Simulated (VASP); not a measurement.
# Co (Pm-3n) in VASP: a series of runs

The runs below take Co through single point, with PBEsol.

All numbers are computed with VASP 6.6.1; they aren't measurements. Logs are shortened: lines on timing, memory, paths and dates and some standing lists are left out, and cuts for length are marked.

## Step 1: The cell of the first run

It takes space group Pm-3n (No. 223, cubic). Conventional cell: a = 4.398 Å, b = 4.398 Å, c = 4.398 Å, α = 90.00°, β = 90.00°, γ = 90.00°. Within 3.2 Å of Co (site symmetry m-3) lie 12 Co at 2.46 Å. Within 2.9 Å of Co (site symmetry -4m2) lie 14 Co at 2.20 to 2.69 Å.

## Step 2: Single point, PBEsol, collinear spin, ferromagnetic start

INCAR reads:

```
ALGO = Normal ; EDIFF = 1E-6
ENCUT = 520 ; GGA = PS
ISIF = 2 ; ISMEAR = -1
ISPIN = 2 ; LASPH = T
LCHARG = F ; LMAXMIX = 4
LORBIT = 11 ; LREAL = F
LWAVE = F ; MAGMOM = 1.665 1.665 1.725 1.725 1.725 1.725 1.725 1.725
NBANDS = 50 ; NELM = 150
PREC = Accurate ; SIGMA = 0.05
```

KPOINTS reads:

```
k-points
0
Gamma
  8 8 8
```

POSCAR reads:

```
Co
1.0
    4.3975315279      0.0000000000      0.0000000000
    0.0000000000      4.3975315279      0.0000000000
    0.0000000000      0.0000000000      4.3975315279
Co
8
Direct
    0.0000000000      0.0000000000      0.0000000000
    0.5000000000      0.5000000000      0.5000000000
    0.2500000000      0.0000000000      0.5000000000
    0.7500000000      0.0000000000      0.5000000000
    0.5000000000      0.2500000000      1.0000000000
    0.5000000000      0.7500000000      1.0000000000
    0.0000000000      0.5000000000      0.2500000000
    1.0000000000      0.5000000000      0.7500000000
```

Potentials or basis: VASP PAW PBE potentials, release 64 (Co).

The run is started by

```sh
cat potpaw_PBE.64/Co/POTCAR > POTCAR
mpirun -np 1 vasp_std > vasp.out
```

OUTCAR:

```text
EDIFF = 1E-6
   ENCUT = 520
   GGA = PS
   ISIF = 2
   ISMEAR = -1
   ISPIN = 2
   LASPH = T
   LORBIT = 11
   LREAL = F
   NELM = 150
   PREC = Accurate

 ion  position               nearest neighbor table
   1  0.000  0.000  0.000-   3 2.46   4 2.46   5 2.46   6 2.46   7 2.46   8 2.46   3 2.46   4 2.46
                             7 2.46   8 2.46   5 2.46   6 2.46
   2  0.500  0.500  0.500-   3 2.46   4 2.46   5 2.46   6 2.46   7 2.46   8 2.46   5 2.46   6 2.46
                             3 2.46   4 2.46   7 2.46   8 2.46
   3  0.250  0.000  0.500-   4 2.20   4 2.20   1 2.46   1 2.46   2 2.46   2 2.46   8 2.69   5 2.69
                             5 2.69   6 2.69   6 2.69   7 2.69   8 2.69   7 2.69
   4  0.750  0.000  0.500-   3 2.20   3 2.20   1 2.46   1 2.46   2 2.46   2 2.46   8 2.69   5 2.69
                             5 2.69   6 2.69   6 2.69   7 2.69   8 2.69   7 2.69
   5  0.500  0.250  0.000-   6 2.20   6 2.20   1 2.46   2 2.46   2 2.46   1 2.46   8 2.69   4 2.69
                             3 2.69   4 2.69   3 2.69   7 2.69   7 2.69   8 2.69
   6  0.500  0.750  0.000-   5 2.20   5 2.20   1 2.46   2 2.46   2 2.46   1 2.46   8 2.69   4 2.69
                             3 2.69   4 2.69   3 2.69   7 2.69   7 2.69   8 2.69
   7  0.000  0.500  0.250-   8 2.20   8 2.20   1 2.46   2 2.46   1 2.46   2 2.46   3 2.69   4 2.69
                             5 2.69   3 2.69   4 2.69   6 2.69   5 2.69   6 2.69
   8  0.000  0.500  0.750-   7 2.20   7 2.20   1 2.46   2 2.46   1 2.46   2 2.46   3 2.69   4 2.69
                             5 2.69   3 2.69   4 2.69   6 2.69   5 2.69   6 2.69

  LATTYP: Found a simple cubic cell.
 ALAT       =     4.3975315279

  Lattice vectors:

 A1 = (   4.3975315279,   0.0000000000,   0.0000000000)
 A2 = (   0.0000000000,   4.3975315279,   0.0000000000)
 A3 = (   0.0000000000,   0.0000000000,   4.3975315279)

Analysis of symmetry for initial positions (statically):
=====================================================================
 Subroutine PRICEL returns:
 Original cell was already a primitive cell.

 Routine SETGRP: Setting up the symmetry group for a
 simple cubic supercell.

 Subroutine GETGRP returns: Found 48 space group operations
 (whereof 24 operations were pure point group operations)
 out of a pool of 48 trial point group operations.

The static configuration has the point symmetry T_h .
 The point group associated with its full space group is O_h .

Analysis of symmetry for dynamics (positions and initial velocities):
=====================================================================
 Subroutine PRICEL returns:
 Original cell was already a primitive cell.

 Routine SETGRP: Setting up the symmetry group for a
 simple cubic supercell.

 Subroutine GETGRP returns: Found 48 space group operations
 (whereof 24 operations were pure point group operations)
 out of a pool of 48 trial point group operations.

The dynamic configuration has the point symmetry T_h .
 The point group associated with its full space group is O_h .

Analysis of structural, dynamic, and magnetic symmetry:
=====================================================================
 Subroutine PRICEL returns:
 Original cell was already a primitive cell.

 Routine SETGRP: Setting up the symmetry group for a
 simple cubic supercell.

 Subroutine GETGRP returns: Found 48 space group operations
 (whereof 24 operations were pure point group operations)
 out of a pool of 48 trial point group operations.

The overall configuration has the point symmetry T_h .
 The point group associated with its full space group is O_h .

 Subroutine INISYM returns: Found 48 space group operations
 (whereof 24 operations are pure point group operations),
 and found     1 'primitive' translations

----------------------------------------------------------------------------------------

                                     Primitive cell

  volume of cell :      85.0407

  direct lattice vectors                    reciprocal lattice vectors
     4.397531528  0.000000000  0.000000000     0.227400303  0.000000000  0.000000000
     0.000000000  4.397531528  0.000000000     0.000000000  0.227400303  0.000000000
     0.000000000  0.000000000  4.397531528     0.000000000  0.000000000  0.227400303

  length of vectors
     4.397531528  4.397531528  4.397531528     0.227400303  0.227400303  0.227400303
[... 82 lines left out ...]
   NGXF,Y,Z  is equivalent  to a cutoff of  27.22, 27.22, 27.22 a.u.
 SYSTEM =  unknown system
   PREC   = accura    normal or accurate (medium, high low for compatibility)
   ISTART =      0    job   : 0-new  1-cont  2-samecut
   ICHARG =      2    charge: 1-file 2-atom 10-const
   ISPIN  =      2    spin polarized calculation?
   LNONCOLLINEAR =      F non collinear calculations
   LSORBIT =      F    spin-orbit coupling
   LASPH  =      T    aspherical Exc in radial PAW
   ENCUT  =  520.0 eV  38.22 Ry    6.18 a.u.   8.18  8.18  8.18*2*pi/ulx,y,z
   NELM   =    150;   NELMIN=  2; NELMDL= -5     # of ELM steps
   EDIFF  = 0.1E-05   stopping-criterion for ELM
   LREAL  =      F    real-space projection
   EDIFFG = 0.1E-04   stopping-criterion for IOM
   NSW    =      0    number of steps for IOM
   IBRION =     -1    ionic relax: 0-MD 1-quasi-New 2-CG
   NFREE  =      0    steps in history (QN), initial steepest desc. (CG)
   ISIF   =      2    stress and relaxation
   ISYM   =      2    0-nonsym 1-usesym 2-fastsym
   POTIM  = 0.5000    time-step for ionic-motion
   TEBEG  =    0.0;   TEEND  =   0.0 temperature during run
   PSTRESS=    0.0 pullay stress
   NELECT =      72.0000    total number of electrons
   NUPDOWN=      -1.0000    fix difference up-down
   EMIN   =  10.00;   EMAX   =-10.00  energy-range for DOS
   EFERMI =   0.00;   METHOD = LEGACY
   ISMEAR =    -1;   SIGMA  =   0.05  broadening in eV -4-tet -1-fermi 0-gaus
   EFERMI_NEDOS =   21; number of points for ismear=-14 and -15
   IALGO  =     38    algorithm
   IMIX   =      4    mixing-type and parameters
     AMIX     =   0.40;   BMIX     =  1.00
     AMIX_MAG =   1.60;   BMIX_MAG =  1.00
  volume/ion in A,a.u.               =      10.63        71.74
  Fermi-wavevector in a.u.,A,eV,Ry     =   1.548734  2.926682 32.634602  2.398576
  Thomas-Fermi vector in A             =   2.653641
   LORBIT       =     11    0 simple, 1 ext, 2 COOP (PROOUT), +10 PAW based schemes
   GGA     = PS    functional components
   LHFCALC =     F    Hartree Fock is set to
   AEXX    =    0.0000 exact exchange contribution
   IVDW    =     0    specifies the selected vdW correction
   LEPSILON=     F    determine dielectric tensor
   LRPA    =     F    only Hartree local field effects (RPA)
 spin polarized calculation
  energy-cutoff  :      520.00
  volume of cell :       85.04
 maximum number of plane-waves:      2320
 NGX is ok and might be reduce to    36
   NGX = 17   NGY = 17   NGZ = 17

 number of electron      72.0000072 magnetization      13.2821823

 Free energy of the ion-electron system (eV)
  ---------------------------------------------------
  ext. energy  EPLUGINS =         0.00000000
  ---------------------------------------------------
  free energy    TOTEN  =       -61.05323639 eV

  energy without entropy =      -60.98324580  energy(sigma->0) =      -61.01824110

 E-fermi :  10.6275     XC(G=0): -13.6884

 val. band max:       10.6262010617   @ k =   0.3750   0.0000   0.0000
 cond. band min:      10.6287430220   @ k =   0.5000   0.2500   0.0000
 fundamental gap:      0.0025419603
 Fermi energy:        10.6275444543

 spin component 1

 k-point     1 :       0.0000    0.0000    0.0000
  band No.  band energies     occupation
      1       1.2697      1.00000
      2       5.0996      1.00000
      3       5.0996      1.00000
      4       5.7826      1.00000
      5       5.9295      1.00000
      6       5.9295      1.00000
[... 1213 lines left out ...]
     47      14.2581      0.00000
     48      15.1522      0.00000

 [... further k-points ...]

 spin component 2

 k-point     1 :       0.0000    0.0000    0.0000
  band No.  band energies     occupation
      1       1.3660      1.00000
      2       6.0159      1.00000
      3       6.0159      1.00000
      4       6.5690      1.00000
      5       7.2933      1.00000
      6       7.2933      1.00000
[... 1213 lines left out ...]
     47      15.1031      0.00000
     48      15.9907      0.00000

 [... further k-points ...]

 [bands above 48 left out]

------------------------ aborting loop because EDIFF is reached ----------------------------------------

  FORCE on cell =-STRESS in cart. coord.  units (eV):
  Direction    XX          YY          ZZ          XY          YZ          ZX
  --------------------------------------------------------------------------------------
  -------------------------------------------------------------------------------------
  Total       -0.4760989     -0.4760989     -0.4760989     -0.0000000      0.0000000     -0.0000000
  in kB       -8.9697618     -8.9697618     -8.9697618     -0.0000000      0.0000000     -0.0000000
  external PRESSURE =      -8.9697618 kB  Pullay stress =       0.0000000 kB

 VOLUME and BASIS-vectors are now :
 -----------------------------------------------------------------------------
  energy-cutoff  :      520.00
  volume of cell :       85.04
      direct lattice vectors                 reciprocal lattice vectors
     4.397531528  0.000000000  0.000000000     0.227400303  0.000000000  0.000000000
     0.000000000  4.397531528  0.000000000     0.000000000  0.227400303  0.000000000
     0.000000000  0.000000000  4.397531528     0.000000000  0.000000000  0.227400303

 POSITION                                       TOTAL-FORCE (eV/Angst)
 -----------------------------------------------------------------------------------
      0.00000      0.00000      0.00000         0.000000      0.000000      0.000000
      2.19877      2.19877      2.19877         0.000000      0.000000      0.000000
      1.09938      0.00000      2.19877         0.000000      0.000000      0.000000
      3.29815      0.00000      2.19877        -0.000000      0.000000     -0.000000
      2.19877      1.09938      0.00000         0.000000      0.000000     -0.000000
      2.19877      3.29815      0.00000        -0.000000     -0.000000     -0.000000
      0.00000      2.19877      1.09938         0.000000     -0.000000      0.000000
      0.00000      2.19877      3.29815         0.000000     -0.000000     -0.000000
 -----------------------------------------------------------------------------------
    total drift:                                0.000000      0.000000     -0.000000

  FREE ENERGIE OF THE ION-ELECTRON SYSTEM (eV)
  ---------------------------------------------------
  free  energy   TOTEN  =       -61.0532363935 eV

  energy  without entropy=      -60.9832457989  energy(sigma->0) =      -61.01824110

 total charge

# of ion       s       p       d       tot
------------------------------------------
    1        0.506   0.560   7.285   8.351
    2        0.506   0.560   7.285   8.351
    3        0.500   0.545   7.283   8.329
    4        0.500   0.545   7.283   8.329
    5        0.500   0.545   7.283   8.329
    6        0.500   0.545   7.283   8.329
    7        0.500   0.545   7.283   8.329
    8        0.500   0.545   7.283   8.329
--------------------------------------------------
tot          4.014   4.391  58.269  66.675

 magnetization (x)

# of ion       s       p       d       tot
------------------------------------------
    1       -0.015  -0.051   1.679   1.613
    2       -0.015  -0.051   1.679   1.613
    3       -0.007  -0.044   1.736   1.685
    4       -0.007  -0.044   1.736   1.685
    5       -0.007  -0.044   1.736   1.685
    6       -0.007  -0.044   1.736   1.685
    7       -0.007  -0.044   1.736   1.685
    8       -0.007  -0.044   1.736   1.685
--------------------------------------------------
tot         -0.071  -0.367  13.775  13.337
```

Wall time 3.9 min (1 thread of Intel Xeon Platinum 8375C at 2.90GHz (Ice Lake), shared host); peak memory 0.35 GiB.

What came out:

```yaml
Free_energy: -61.0532 eV
Pressure: -0.9 GPa
Net_moment: 13.28 μB per cell
Site_moments: Co +1.61, +1.69 (each value once) μB
Valence_electrons_inside_the_program's_atomic_spheres: Co 8.35, 8.33 (each value once)
```

Caveat: the PAW data sets were made with another functional, which shifts forces and pressure a little.

## Step 3: Single point, PBEsol

This run uses another cell than the first one, of 10.18 Å³/atom.

INCAR reads:

```
SYSTEM = Co
ALGO     = Normal         ! electronic algorithm
EDIFF    = 1E-6           ! SCF threshold, eV
ENCUT    = 520            ! plane-wave cutoff, eV
GGA      = PS             ! functional
ISIF     = 2              ! what is computed and relaxed
ISMEAR   = -1             ! smearing method
LASPH    = .TRUE.         ! aspherical terms in the spheres
LCHARG   = .FALSE.        ! write CHGCAR
LREAL    = .FALSE.        ! projectors in reciprocal space
LWAVE    = .FALSE.        ! write WAVECAR
NBANDS   = 46             ! bands
NELM     = 80             ! most SCF steps
PREC     = Accurate       ! precision mode
SIGMA    = 0.1            ! smearing width, eV
```

KPOINTS reads:

```
k-points
0
G
  6 6 6
  0 0 0
```

POSCAR reads:

```
Co
1.0
    4.3348770508      0.0000000000      0.0000000000
    0.0000000000      4.3348770508      0.0000000000
    0.0000000000      0.0000000000      4.3348770508
Co
8
Direct
    0.0000000000      0.0000000000      1.0000000000
    0.5000000000      0.5000000000      0.5000000000
    0.2500000000      1.0000000000      0.5000000000
    0.7500000000      1.0000000000      0.5000000000
    0.5000000000      0.2500000000      1.0000000000
    0.5000000000      0.7500000000      1.0000000000
    1.0000000000      0.5000000000      0.2500000000
    1.0000000000      0.5000000000      0.7500000000
```

Potentials or basis: VASP PAW PBE potentials, release 64 (Co).

The run is started by

```sh
cat potpaw_PBE.64/Co/POTCAR > POTCAR
mpirun -np 1 vasp_std > vasp.out
```

Wall time 46 s (1 thread of Intel Xeon Platinum 8488C (Sapphire Rapids), shared host); peak memory 0.2 GiB.

It converged, with:

```yaml
Free_energy: -59.3827 eV
Pressure: -1.1 GPa
Band_gap_on_the_k_mesh: zero (bands 36 and 37 overlap by 0.24 eV)
```

Levels at points of the mesh, in eV from the Fermi level:
```
           k point  band 33  band 34  band 35  band 36  band 37  band 38
(0.00, 0.00, 0.00)    -0.55    -0.12    -0.12     0.13     0.13     0.13
(0.50, 0.00, 0.00)    -0.13    -0.13    -0.13    -0.13    -0.05    -0.05
(0.50, 0.50, 0.00)    -0.42    -0.28    -0.10    -0.10     0.01     0.20
(0.50, 0.50, 0.50)    -0.01    -0.01    -0.01    -0.01     0.03     0.03
```

Caveat: the PAW data sets were made with another functional, which shifts forces and pressure a little; the run has no spin polarisation. Spin polarisation is off, so any magnetic state and its effect on volume and gap are missing.
